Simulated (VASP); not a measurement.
# Ga (Pm-3m) in VASP: a series of runs, part 2 of 3

VASP 6.6.1. Earlier steps stand in the parts before.

## 3. Electric field gradients, PBE (20.87 Å³/atom)

This run uses another cell than the first one, of 20.87 Å³/atom.

Contents of INCAR:

```
SYSTEM = Ga
  PREC = Accurate
  ENCUT = 400
  EDIFF = 1E-8
  ISMEAR = -1
  SIGMA = 0.08
  LREAL = .FALSE.
  LASPH = .TRUE.
  NELM = 120
  ALGO = Normal
  ISIF = 2
  LWAVE = .FALSE.
  LCHARG = .FALSE.
  GGA = PE
  LEFG = .TRUE.
  NBANDS = 12
  GGA_COMPAT = .FALSE.
```

Contents of KPOINTS:

```
regular mesh
0
G
  16 16 16
  0 0 0
```

Contents of POSCAR:

```
Ga
1.0
    2.7533111802      0.0000000000      0.0000000000
    0.0000000000      2.7533111802      0.0000000000
    0.0000000000      0.0000000000      2.7533111802
Ga
1
Direct
    0.0000000000      0.0000000000      0.0000000000
```

Potentials or basis: VASP PAW PBE potentials, release 64 (Ga_d).

On the command line:

```console
$ cat potpaw_PBE.64/Ga_d/POTCAR > POTCAR
$ mpirun -np 1 vasp_std > vasp.out
```

OUTCAR:

```text
SYSTEM = Ga
   PREC = Accurate
   ENCUT = 400
   EDIFF = 1E-8
   ISMEAR = -1
   LREAL = .FALSE.
   LASPH = .TRUE.
   NELM = 120
   ISIF = 2
   GGA = PE

 ion  position               nearest neighbor table
   1  0.000  0.000  0.000-

  LATTYP: Found a simple cubic cell.
 ALAT       =     2.7533111802

  Lattice vectors:

 A1 = (   2.7533111802,   0.0000000000,   0.0000000000)
 A2 = (   0.0000000000,   2.7533111802,   0.0000000000)
 A3 = (   0.0000000000,   0.0000000000,   2.7533111802)

Analysis of symmetry for initial positions (statically):
=====================================================================
 Subroutine PRICEL returns:
 Original cell was already a primitive cell.

 Routine SETGRP: Setting up the symmetry group for a
 simple cubic supercell.

 Subroutine GETGRP returns: Found 48 space group operations
 (whereof 48 operations were pure point group operations)
 out of a pool of 48 trial point group operations.

The static configuration has the point symmetry O_h .

Analysis of symmetry for dynamics (positions and initial velocities):
=====================================================================
 Subroutine PRICEL returns:
 Original cell was already a primitive cell.

 Routine SETGRP: Setting up the symmetry group for a
 simple cubic supercell.

 Subroutine GETGRP returns: Found 48 space group operations
 (whereof 48 operations were pure point group operations)
 out of a pool of 48 trial point group operations.

The dynamic configuration has the point symmetry O_h .

 Subroutine INISYM returns: Found 48 space group operations
 (whereof 48 operations are pure point group operations),
[... 153 lines left out ...]
      3     -10.1698      2.00000
      4     -10.1698      2.00000
      5     -10.1698      2.00000
      6      -5.8670      2.00000
      7      13.1083      0.00000
      8      13.1083      0.00000
      9      13.1083      0.00000
     10      16.0562      0.00000
     11      16.0562      0.00000
     12      18.2960      0.00000
[... 331 lines left out ...]
 k-point    24 :       0.5000    0.1250    0.0000
  band No.  band energies     occupation
      1     -10.5677      2.00000
      2     -10.3307      2.00000
      3     -10.3063      2.00000
      4     -10.2944      2.00000
      5     -10.1768      2.00000
      6      -1.4284      2.00000
      7       0.8297      2.00000
      8      13.4258      0.00000
      9      16.6851      0.00000
     10      16.8611      0.00000
     11      21.2221      0.00000
     12      21.3058      0.00000

 [... further k-points ...]
[... 5 lines left out ...]
  --------------------------------------------------------------------------------------
  -------------------------------------------------------------------------------------
  Total       -0.2512342     -0.2512342     -0.2512342      0.0000000      0.0000000      0.0000000
  in kB      -19.2851690    -19.2851690    -19.2851690      0.0000000      0.0000000      0.0000000
  external PRESSURE =     -19.2851690 kB  Pullay stress =       0.0000000 kB

 VOLUME and BASIS-vectors are now :
 -----------------------------------------------------------------------------
  energy-cutoff  :      400.00
  volume of cell :       20.87
      direct lattice vectors                 reciprocal lattice vectors
     2.753311180  0.000000000  0.000000000     0.363199048  0.000000000  0.000000000
     0.000000000  2.753311180  0.000000000     0.000000000  0.363199048  0.000000000
     0.000000000  0.000000000  2.753311180     0.000000000  0.000000000  0.363199048

 POSITION                                       TOTAL-FORCE (eV/Angst)
 -----------------------------------------------------------------------------------
      0.00000      0.00000      0.00000         0.000000      0.000000      0.000000
 -----------------------------------------------------------------------------------
    total drift:                                0.000000      0.000000      0.000000

  FREE ENERGIE OF THE ION-ELECTRON SYSTEM (eV)
  ---------------------------------------------------
  free  energy   TOTEN  =        -2.8242150383 eV

  energy  without entropy=       -2.8136346309  energy(sigma->0) =       -2.81892483

 Electric field gradients (V/A^2)
---------------------------------------------------------------------
 ion       V_xx      V_yy      V_zz      V_xy      V_xz      V_yz
---------------------------------------------------------------------
   1      -0.000    -0.000    -0.000    -0.000     0.000     0.000
---------------------------------------------------------------------

 Electric field gradients after diagonalization (V/A^2)
 (convention: |V_zz| > |V_xx| > |V_yy|)
----------------------------------------------------------------------
 ion       V_xx      V_yy      V_zz     asymmetry (V_yy - V_xx)/ V_zz
----------------------------------------------------------------------
   1      -0.000    -0.000    -0.000      -0.173
----------------------------------------------------------------------

           NMR quadrupolar parameters

 Cq : quadrupolar parameter    Cq=e*Q*V_zz/h
 eta: asymmetry parameters     (V_yy - V_xx)/ V_zz
 Q  : nuclear electric quadrupole moment in mb (millibarn)
----------------------------------------------------------------------
 ion       Cq(MHz)       eta       Q (mb)
----------------------------------------------------------------------
   1      -0.000      -0.173       1.000
----------------------------------------------------------------------
```

OSZICAR:

```text
N       E                     dE             d eps       ncg     rms          rms(c)
DAV:   1     0.396629561904E+02    0.39663E+02   -0.59299E+03  4264   0.159E+03
DAV:   2    -0.864572151519E+00   -0.40528E+02   -0.39302E+02  4140   0.231E+02
DAV:   3    -0.282659668853E+01   -0.19620E+01   -0.19586E+01  4680   0.434E+01
DAV:   4    -0.284379023414E+01   -0.17194E-01   -0.17192E-01  4480   0.432E+00
DAV:   5    -0.284399953385E+01   -0.20930E-03   -0.20929E-03  4608   0.448E-01    0.855E-01
DAV:   6    -0.282648063980E+01    0.17519E-01   -0.36822E-02  4840   0.360E+00    0.430E-01
DAV:   7    -0.282436742633E+01    0.21132E-02   -0.62706E-03  5472   0.123E+00    0.130E-01
DAV:   8    -0.282420711511E+01    0.16031E-03   -0.64381E-04  4456   0.396E-01    0.144E-02
DAV:   9    -0.282421483225E+01   -0.77171E-05   -0.11659E-05  4636   0.347E-02    0.331E-03
DAV:  10    -0.282421525628E+01   -0.42403E-06   -0.53541E-07  4844   0.997E-03    0.574E-04
DAV:  11    -0.282421505960E+01    0.19668E-06   -0.28110E-08  4448   0.252E-03    0.173E-04
DAV:  12    -0.282421502375E+01    0.35845E-07   -0.14998E-09  2664   0.443E-04    0.298E-05
DAV:  13    -0.282421503780E+01   -0.14052E-07   -0.20361E-10  2284   0.148E-04    0.770E-06
DAV:  14    -0.282421503830E+01   -0.49977E-09   -0.67620E-11  2204   0.101E-04
   1 F= -.28242150E+01 E0= -.28189248E+01  d E =-.105804E-01
```

stdout:

```text
POSCAR found type information on POSCAR Ga
 POSCAR found :  1 types and       1 ions
 scaLAPACK will be used
 LDA part: xc-table for (Slater+PW92), standard interpolation
 POSCAR, INCAR and KPOINTS ok, starting setup
 FFT: planning ... GRIDC
 FFT: planning ... GRID_SOFT
 FFT: planning ... GRID
 WAVECAR not read
 entering main loop
ion   1
```

Wall time 29 s (1 thread of Intel Xeon 8481C, shared host); peak memory 0.14 GiB.

What came out:

- Free energy: -2.8242 eV
- Pressure: -1.9 GPa
- Band gap on the k mesh: zero (an odd number of electrons rules out a gap without spin polarisation)
- Largest electric field gradient by atom: under 0.05 V/Å² on every atom

(Part 2 of 3 ends here.)
